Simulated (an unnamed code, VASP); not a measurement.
Two plane-wave programs on Ru2Rh

File INCAR:

```
SYSTEM = Ru2Rh
ALGO = Fast
EDIFF = 1E-6
ENCUT = 520
GGA = PE
ISIF = 2
ISMEAR = 0
LASPH = .TRUE.
LCHARG = .FALSE.
LREAL = .FALSE.
LWAVE = .FALSE.
NBANDS = 52
NELM = 60
PREC = Accurate
SIGMA = 0.1
```

KPOINTS

```
k-points
0
G
  6 6 2
  0 0 0
```

POSCAR

```
Ru2Rh
1.0
    2.7180653400      0.0000000000      0.0000000000
   -1.3590326700      2.3539136300      0.0000000000
    0.0000000000      0.0000000000     10.6842188600
Ru Rh
4 2
Direct
    0.3333333300      0.6666666700      0.6250000000
    0.6666666700      0.3333333300      0.1250000000
    0.3333333300      0.6666666700      0.8750000000
    0.6666666700      0.3333333300      0.3750000000
    0.3333333300      0.6666666700      0.2500000000
    0.6666666700      0.3333333300      0.7500000000
```

Input for the unnamed code:

```yaml
crystal:
  lattice:
    - [2.71806534, 0.0, 0.0]
    - [-1.35903267, 2.35391363, 0.0]
    - [0.0, 0.0, 10.68421886]
  atoms:
    - { symbol: Ru, position: [0.33333333, 0.66666667, 0.625] }
    - { symbol: Ru, position: [0.66666667, 0.33333333, 0.125] }
    - { symbol: Ru, position: [0.33333333, 0.66666667, 0.875] }
    - { symbol: Ru, position: [0.66666667, 0.33333333, 0.375] }
    - { symbol: Rh, position: [0.33333333, 0.66666667, 0.25] }
    - { symbol: Rh, position: [0.66666667, 0.33333333, 0.75] }
basis:
  ecutwfc: 420
kpoints:
  mp_grid: { grid: [6, 6, 2] }
hamiltonian:
  xc: pbe
scf:
  occupations: { method: gaussian, width: 0.1 }
  lower_state_search: "off"
output:
  forces: true
  stress: true
  eigenvalues: true
```

Change from the starting cell: species swapped into the WS2 type (P6_3/mmc, No. 194).

Alike in both runs: task single point; functional PBE; k mesh 6 × 6 × 2; occupations gaussian, width 0.1 eV; no spin polarisation.

```csv
,VASP,unnamed code
version,VASP 6.6.1,unnamed code
potentials or method,"VASP PAW PBE potentials, release 64 (Ru_pv, Rh_pv)","scalar-relativistic, plane waves, PAW"
plane-wave cutoff (eV),520,420
valence electrons in the cell,86,98
```

The unnamed code gave:

| Item | Value |
| --- | --- |
| gap on the k mesh at the Fermi level (eV) | none |
| rms of the force components (eV/Å) | 11.798 |

Q: Estimate VASP's values.

A: gap on the k mesh at the Fermi level (eV): none; rms of the force components (eV/Å): 12.238.

Atom by atom the forces differ by 0.439 eV/Å (rms over components). A gap of «none» marks a metal or a gap that the smearing closes. VASP's potentials hold 86 valence electrons a cell and the unnamed code's 98, so a difference there can come from the potentials and not from the codes.

The k mesh is coarse, so the values compare programs but aren't converged.

Run times:

|  | unnamed code | VASP |
| --- | --- | --- |
| wall time | 5.9 s | not given |
| run on | 1 thread | 1 core |
| processor | AMD EPYC (Zen 3) | AMD EPYC 7R13 (Zen 3) |
| launch command | `dft run input.yaml --threads 1 --pin off --max-ram 2560MiB --backend cpu --events-out ev --progress --plain --runs-dir out` | `mpirun -np 1 vasp_std > vasp.out` |

Each run was timed once on a shared host, so it is rough. A run may also have computed things that aren't shown. The unnamed code was a development build.
